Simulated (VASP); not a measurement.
Write the native input for VASP 6.6.1 that does the following.

| Quantity | Value |
| --- | --- |
| Task | single point |
| Functional | PBEsol |
| Potentials or basis | VASP PAW PBE potentials, release 64 (Rb_sv) |
| Cutoff | 520 eV |
| k mesh | 12 × 12 × 4 |
| Occupations | gaussian, width 0.1 eV |
| Spin | no spin polarisation |
| Dipole correction | no |
| Further INCAR settings | ALGO = Fast; EDIFF = 1e-06; NBANDS = 26 |

The structure of Rb lies in POSCAR:

```
Rb
1.0
    3.3373585374      0.0000000000      0.0000000000
   -1.6686792687      2.8902372749      0.0000000000
    0.0000000000      0.0000000000     10.9802577728
Rb
4
Direct
    0.0000000000      0.0000000000      0.0000000000
    0.3333333333      0.6666666667      0.7500000000
    0.0000000000      0.0000000000      0.5000000000
    0.6666666667      0.3333333333      0.2500000000
```

This isn't the form of Rb at room conditions, which is bcc.

The input as run:

INCAR

```
SYSTEM = Rb
PREC = Accurate
ENCUT = 520
EDIFF = 1E-6
ISMEAR = 0
SIGMA = 0.1
LREAL = .False.
LASPH = .True.
NELM = 100
ALGO = Fast
ISIF = 2
LWAVE = .False.
LCHARG = .False.
GGA = PS
NBANDS = 26
```

KPOINTS

```
Automatic mesh
0
Gamma
  12 12 4
  0 0 0
```

Potentials or basis: VASP PAW PBE potentials, release 64 (Rb_sv).

The run is started by

```console
$ cat potpaw_PBE.64/Rb_sv/POTCAR > POTCAR
$ mpirun -np 1 vasp_std > vasp.out
```

It gave:

```
Pressure               : 20.2 GPa
Band gap on the k mesh : zero (bands 18 and 19 overlap by 1.22 eV)
```

Caveat: the cell stands under pressure; the PAW data sets were made with another functional, which shifts forces and pressure a little.

It took 4.5 min on 1 thread of AMD EPYC 7R43 64-Core Processor (Zen 3) (shared host), peak memory 0.27 GiB.
